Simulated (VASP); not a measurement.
# Sn (Fd-3m) in VASP: settings compared

Aim: see how the results for Sn move with the level of theory and the settings. Levels: LDA, PBEsol, r2SCAN. Tasks: electric field gradients.

Program: VASP 6.6.1. These are calculated values, not measurements. Logs are shortened: lines on timing, memory, paths and dates and some standing lists are left out, and cuts for length are marked.

### Step 1. The cell of the first run

It takes space group Fd-3m (No. 227, cubic). Conventional cell: a = 6.467 Å, b = 6.467 Å, c = 6.467 Å, α = 90.00°, β = 90.00°, γ = 90.00°. Sn (site symmetry -43m) has 4 Sn at 2.80 Å within 3.7 Å.

This isn't the form of Sn at room conditions, which is tetragonal (white tin).

### Step 2. Electric field gradients, LDA

INCAR

```
ALGO = Normal
EDIFF = 1E-8
ENCUT = 400
GGA_COMPAT = F
ISIF = 2
ISMEAR = -1
LASPH = T
LCHARG = F
LEFG = T
LREAL = F
LWAVE = F
NBANDS = 21
NELM = 120
PREC = Accurate
SIGMA = 0.05
```

KPOINTS

```
k-points
0
Gamma
  9 9 9
```

POSCAR

```
Sn
1.0
    0.0000000000      3.2333428000      3.2333428000
    3.2333428000      0.0000000000      3.2333428000
    3.2333428000      3.2333428000      0.0000000000
Sn
2
Direct
    0.0000000000      0.0000000000      0.0000000000
    0.2500000000      0.2500000000      0.2500000000
```

Potentials or basis: VASP PAW LDA potentials, release 64 (Sn_d).

Launch:

```bash
> cat potpaw_LDA.64/Sn_d/POTCAR > POTCAR
> mpirun -np 1 vasp_std > vasp.out
```

OUTCAR:

```text
EDIFF = 1E-8
   ENCUT = 400
   ISIF = 2
   ISMEAR = -1
   LASPH = T
   LREAL = F
   NELM = 120
   PREC = Accurate

 ion  position               nearest neighbor table
   1  0.000  0.000  0.000-   2 2.80   2 2.80   2 2.80   2 2.80
   2  0.250  0.250  0.250-   1 2.80   1 2.80   1 2.80   1 2.80

  LATTYP: Found a face centered cubic cell.
 ALAT       =     6.4666856000

  Lattice vectors:

 A1 = (   0.0000000000,   3.2333428000,   3.2333428000)
 A2 = (   3.2333428000,   0.0000000000,   3.2333428000)
 A3 = (   3.2333428000,   3.2333428000,   0.0000000000)

Analysis of symmetry for initial positions (statically):
=====================================================================
 Subroutine PRICEL returns:
 Original cell was already a primitive cell.

 Routine SETGRP: Setting up the symmetry group for a
 face centered cubic supercell.

 Subroutine GETGRP returns: Found 48 space group operations
 (whereof 24 operations were pure point group operations)
 out of a pool of 48 trial point group operations.

The static configuration has the point symmetry T_d .
 The point group associated with its full space group is O_h .

Analysis of symmetry for dynamics (positions and initial velocities):
=====================================================================
 Subroutine PRICEL returns:
 Original cell was already a primitive cell.

 Routine SETGRP: Setting up the symmetry group for a
 face centered cubic supercell.

 Subroutine GETGRP returns: Found 48 space group operations
 (whereof 24 operations were pure point group operations)
 out of a pool of 48 trial point group operations.

The dynamic configuration has the point symmetry T_d .
 The point group associated with its full space group is O_h .

 Subroutine INISYM returns: Found 48 space group operations
 (whereof 24 operations are pure point group operations),
 and found     1 'primitive' translations

----------------------------------------------------------------------------------------

                                     Primitive cell

  volume of cell :      67.6060

  direct lattice vectors                    reciprocal lattice vectors
     0.000000000  3.233342800  3.233342800    -0.154638723  0.154638723  0.154638723
[... 123 lines left out ...]

 number of electron      28.0000008 magnetization

 Free energy of the ion-electron system (eV)
  ---------------------------------------------------
  ext. energy  EPLUGINS =         0.00000000
  ---------------------------------------------------
  free energy    TOTEN  =        -8.93840708 eV

  energy without entropy =       -8.93610163  energy(sigma->0) =       -8.93725435

 E-fermi :   5.4262     XC(G=0):  -9.2398

 val. band max:        5.4199176158   @ k =   0.4444   0.0000   0.0000
 cond. band min:       5.5667143446   @ k =   0.0000   0.0000   0.0000
 fundamental gap:      0.1467967288
 Fermi energy:         5.4262344331

 k-point     1 :       0.0000    0.0000    0.0000
  band No.  band energies     occupation
      1     -16.1542      2.00000
      2     -16.1542      2.00000
      3     -16.1542      2.00000
      4     -16.0912      2.00000
      5     -16.0912      2.00000
      6     -15.7701      2.00000
[... 565 lines left out ...]
     20      15.3191      0.00000
     21      15.7586      0.00000

 [... further k-points ...]

------------------------ aborting loop because EDIFF is reached ----------------------------------------

  FORCE on cell =-STRESS in cart. coord.  units (eV):
  Direction    XX          YY          ZZ          XY          YZ          ZX
  --------------------------------------------------------------------------------------
  -------------------------------------------------------------------------------------
  Total        0.0638878      0.0638878      0.0638878      0.0000000      0.0000000     -0.0000000
  in kB        1.5140608      1.5140608      1.5140608      0.0000000      0.0000000     -0.0000000
  external PRESSURE =       1.5140608 kB  Pullay stress =       0.0000000 kB

 VOLUME and BASIS-vectors are now :
 -----------------------------------------------------------------------------
  energy-cutoff  :      400.00
  volume of cell :       67.61
      direct lattice vectors                 reciprocal lattice vectors
     0.000000000  3.233342800  3.233342800    -0.154638723  0.154638723  0.154638723
     3.233342800  0.000000000  3.233342800     0.154638723 -0.154638723  0.154638723
     3.233342800  3.233342800  0.000000000     0.154638723  0.154638723 -0.154638723

 POSITION                                       TOTAL-FORCE (eV/Angst)
 -----------------------------------------------------------------------------------
      0.00000      0.00000      0.00000         0.000000      0.000000      0.000000
      1.61667      1.61667      1.61667        -0.000000     -0.000000     -0.000000
 -----------------------------------------------------------------------------------
    total drift:                                0.000000     -0.000000      0.000000

  FREE ENERGIE OF THE ION-ELECTRON SYSTEM (eV)
  ---------------------------------------------------
  free  energy   TOTEN  =        -8.9384070784 eV

  energy  without entropy=       -8.9361016276  energy(sigma->0) =       -8.93725435

 Electric field gradients (V/A^2)
---------------------------------------------------------------------
 ion       V_xx      V_yy      V_zz      V_xy      V_xz      V_yz
---------------------------------------------------------------------
   1      -0.000    -0.000    -0.000     0.001     0.001     0.001
   2      -0.000    -0.000    -0.000     0.001     0.001     0.001
---------------------------------------------------------------------

 Electric field gradients after diagonalization (V/A^2)
 (convention: |V_zz| > |V_xx| > |V_yy|)
----------------------------------------------------------------------
 ion       V_xx      V_yy      V_zz     asymmetry (V_yy - V_xx)/ V_zz
----------------------------------------------------------------------
   1      -0.001    -0.001     0.003       0.000
   2      -0.001    -0.001     0.003       0.000
----------------------------------------------------------------------

           NMR quadrupolar parameters

 Cq : quadrupolar parameter    Cq=e*Q*V_zz/h
 eta: asymmetry parameters     (V_yy - V_xx)/ V_zz
 Q  : nuclear electric quadrupole moment in mb (millibarn)
----------------------------------------------------------------------
 ion       Cq(MHz)       eta       Q (mb)
----------------------------------------------------------------------
   1       0.000       0.000       1.000
   2       0.000       0.000       1.000
----------------------------------------------------------------------
```

stdout:

```text
POSCAR found type information on POSCAR Sn
 POSCAR found :  1 types and       2 ions
 scaLAPACK will be used
 LDA part: xc-table for (Slater(with rela. corr.)+CA(PZ))
 , standard interpolation
 POSCAR, INCAR and KPOINTS ok, starting setup
 FFT: planning ... GRIDC
 FFT: planning ... GRID_SOFT
 FFT: planning ... GRID
 WAVECAR not read
 entering main loop
ion   1

ion   2
```

It took 29 s on 1 thread of Intel Xeon (Emerald Rapids), shared host; peak memory 0.16 GiB.

What came out:

```yaml
Free_energy: -8.9384 eV
Pressure: 0.2 GPa
Band_gap_on_the_k_mesh: zero (bands 14 and 15 overlap by 0.15 eV)
Largest_electric_field_gradient_by_atom: under 0.05 V/Å² on every atom
```

Caveat: spin-orbit coupling is left out, which moves the levels of the heavy elements.

### Step 3. Electric field gradients, PBEsol

INCAR

```
SYSTEM = Sn
PREC = Accurate ; ENCUT = 400
EDIFF = 1E-8 ; ISMEAR = -1
SIGMA = 0.05 ; LREAL = .FALSE.
LASPH = .TRUE. ; NELM = 120
ALGO = Normal ; ISIF = 2
LWAVE = .FALSE. ; LCHARG = .FALSE.
GGA = PS ; LEFG = .TRUE.
NBANDS = 21 ; GGA_COMPAT = .FALSE.
```

KPOINTS

```
regular mesh
0
G
  9 9 9
  0 0 0
```

POSCAR is that of step 2.

Potentials or basis: VASP PAW PBE potentials, release 64 (Sn_d).

Launch:

```bash
> cat potpaw_PBE.64/Sn_d/POTCAR > POTCAR
> mpirun -np 1 vasp_std > vasp.out
```

OUTCAR:

```text
SYSTEM = Sn
   PREC = Accurate
   ENCUT = 400
   EDIFF = 1E-8
   ISMEAR = -1
   LREAL = .FALSE.
   LASPH = .TRUE.
   NELM = 120
   ISIF = 2
   GGA = PS

 ion  position               nearest neighbor table
   1  0.000  0.000  0.000-   2 2.80   2 2.80   2 2.80   2 2.80
   2  0.250  0.250  0.250-   1 2.80   1 2.80   1 2.80   1 2.80

  LATTYP: Found a face centered cubic cell.
 ALAT       =     6.4666856000

  Lattice vectors:

 A1 = (   0.0000000000,   3.2333428000,   3.2333428000)
 A2 = (   3.2333428000,   0.0000000000,   3.2333428000)
[... 790 lines left out ...]
  ---------------------------------------------------
  free  energy   TOTEN  =        -8.4508023109 eV

  energy  without entropy=       -8.4488015244  energy(sigma->0) =       -8.44980192

 Electric field gradients (V/A^2)
---------------------------------------------------------------------
 ion       V_xx      V_yy      V_zz      V_xy      V_xz      V_yz
---------------------------------------------------------------------
   1      -0.000    -0.000     0.000     0.001     0.001     0.001
   2      -0.000    -0.000     0.000     0.001     0.001     0.001
---------------------------------------------------------------------

 Electric field gradients after diagonalization (V/A^2)
 (convention: |V_zz| > |V_xx| > |V_yy|)
----------------------------------------------------------------------
 ion       V_xx      V_yy      V_zz     asymmetry (V_yy - V_xx)/ V_zz
----------------------------------------------------------------------
   1      -0.001    -0.001     0.003       0.000
   2      -0.001    -0.001     0.003       0.000
----------------------------------------------------------------------

           NMR quadrupolar parameters

 Cq : quadrupolar parameter    Cq=e*Q*V_zz/h
 eta: asymmetry parameters     (V_yy - V_xx)/ V_zz
 Q  : nuclear electric quadrupole moment in mb (millibarn)
----------------------------------------------------------------------
 ion       Cq(MHz)       eta       Q (mb)
----------------------------------------------------------------------
   1       0.000       0.000       1.000
   2       0.000       0.000       1.000
----------------------------------------------------------------------
```

OSZICAR:

```text
N       E                     dE             d eps       ncg     rms          rms(c)
DAV:   1     0.212027901368E+03    0.21203E+03   -0.12654E+04  1475   0.164E+03
DAV:   2     0.141156828464E+02   -0.19791E+03   -0.19394E+03  1480   0.402E+02
DAV:   3    -0.783455223291E+01   -0.21950E+02   -0.21826E+02  1725   0.132E+02
DAV:   4    -0.853227552423E+01   -0.69772E+00   -0.69748E+00  1665   0.264E+01
DAV:   5    -0.855965637428E+01   -0.27381E-01   -0.27380E-01  2210   0.481E+00    0.334E+00
DAV:   6    -0.848522637867E+01    0.74430E-01   -0.41788E-02  1980   0.271E+00    0.189E+00
DAV:   7    -0.844954463206E+01    0.35682E-01   -0.55028E-02  1764   0.253E+00    0.166E-01
DAV:   8    -0.845052421983E+01   -0.97959E-03   -0.69886E-03  1645   0.951E-01    0.561E-02
DAV:   9    -0.845079709104E+01   -0.27287E-03   -0.37133E-04  1753   0.137E-01    0.105E-02
DAV:  10    -0.845080074611E+01   -0.36551E-05   -0.16263E-05  1882   0.343E-02    0.538E-03
DAV:  11    -0.845080238912E+01   -0.16430E-05   -0.33151E-06  1739   0.927E-03    0.678E-04
DAV:  12    -0.845080233774E+01    0.51378E-07   -0.10995E-07  1785   0.282E-03    0.353E-04
DAV:  13    -0.845080228907E+01    0.48663E-07   -0.12074E-08  1365   0.662E-04    0.281E-04
DAV:  14    -0.845080230874E+01   -0.19661E-07   -0.11420E-09  1010   0.307E-04    0.438E-05
DAV:  15    -0.845080231087E+01   -0.21319E-08   -0.23579E-10   910   0.146E-04
   1 F= -.84508023E+01 E0= -.84498019E+01  d E =-.200079E-02
```

stdout:

```text
POSCAR found type information on POSCAR Sn
 POSCAR found :  1 types and       2 ions
 scaLAPACK will be used
 -----------------------------------------------------------------------------
|                                                                             |
|                                                                             |
|     You enforced a specific xc type in the INCAR file but a different       |
|     I HOPE YOU KNOW WHAT YOU ARE DOING!                                     |
|                                                                             |
 -----------------------------------------------------------------------------

 LDA part: xc-table for (Slater+PW92), standard interpolation
 POSCAR, INCAR and KPOINTS ok, starting setup
 FFT: planning ... GRIDC
 FFT: planning ... GRID_SOFT
 FFT: planning ... GRID
 WAVECAR not read
 entering main loop
ion   1

ion   2
```

Run time: 30 s. Hardware: 1 thread of Intel Xeon (Emerald Rapids), shared host; peak memory 0.17 GiB.

Results:

```
Free energy                             : -8.4508 eV
Pressure                                : 1.5 GPa
Band gap on the k mesh                  : zero (bands 14 and 15 overlap by 0.11 eV)
Largest electric field gradient by atom : under 0.05 V/Å² on every atom
```

Caveat: the PAW data sets were made with another functional, which shifts forces and pressure a little; spin-orbit coupling is left out, which moves the levels of the heavy elements.

[end of part 1 of 2]

The gap in the log of VASP goes by the Fermi energy; the results here count the filled bands.